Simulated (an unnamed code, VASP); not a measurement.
# One calculation of BaTe, two programs

The input INCAR:

```
SYSTEM = BaTe
PREC     = Accurate       ! precision mode
ENCUT    = 500            ! plane-wave cutoff, eV
EDIFF    = 1E-6           ! SCF threshold, eV
ISMEAR   = 0              ! smearing method
SIGMA    = 0.02           ! smearing width, eV
LREAL    = .FALSE.        ! projectors in reciprocal space
LASPH    = .TRUE.         ! aspherical terms in the spheres
NELM     = 120            ! most SCF steps
ALGO     = Normal         ! electronic algorithm
ISIF     = 2              ! what is computed and relaxed
LWAVE    = .FALSE.        ! write WAVECAR
LCHARG   = .TRUE.         ! write CHGCAR
GGA      = PE             ! functional
LELF     = .TRUE.         ! ELF
LVHAR    = .TRUE.       
NBANDS   = 15             ! bands
GGA_COMPAT= .FALSE.
```

KPOINTS

```
regular mesh
0
G
  8 8 8
  0 0 0
```

POSCAR

```
BaTe
1.0
    0.0000000000      3.5929200529      3.5929200529
    3.5929200529      0.0000000000      3.5929200529
    3.5929200529      3.5929200529      0.0000000000
Ba Te
1 1
Direct
    0.0000000000      0.0000000000      0.0000000000
    0.5000000000      0.5000000000      0.5000000000
```

Input for the unnamed code:

```yaml
crystal:
  lattice:
    - [0.0, 3.5929200529, 3.5929200529]
    - [3.5929200529, 0.0, 3.5929200529]
    - [3.5929200529, 3.5929200529, 0.0]
  atoms:
    - { symbol: Ba, position: [0.0, 0.0, 0.0] }
    - { symbol: Te, position: [0.5, 0.5, 0.5] }
basis:
  ecutwfc: 420
kpoints:
  mp_grid: { grid: [8, 8, 8] }
hamiltonian:
  xc: pbe
scf:
  occupations: { method: gaussian, width: 0.02 }
output:
  forces: true
  stress: true
  eigenvalues: true
```

Alike in both runs: task single point; functional PBE; k mesh 8 × 8 × 8; occupations gaussian, width 0.02 eV; no spin polarisation.

```csv
,VASP,unnamed code
version,VASP 6.6.1,unnamed code
potentials or method,"VASP PAW PBE potentials, release 64 (Ba_sv, Te), cutoff 500 eV","scalar-relativistic, plane waves, PAW"
valence electrons in the cell,16,26
```

|  | VASP | unnamed code | unnamed code less VASP |
| --- | --- | --- | --- |
| gap on the k mesh at the Fermi level (eV) | 1.68 | 1.74 | +0.068 |
| least direct gap on the mesh (eV) | 2.05 | 2.10 | +0.044 |
| pressure (GPa) | -1.1 | -1.3 | -0.25 |

VASP's potentials hold 16 valence electrons a cell and the unnamed code's 26, so a difference there can come from the potentials and not from the codes.

Neither program's run includes spin-orbit coupling.
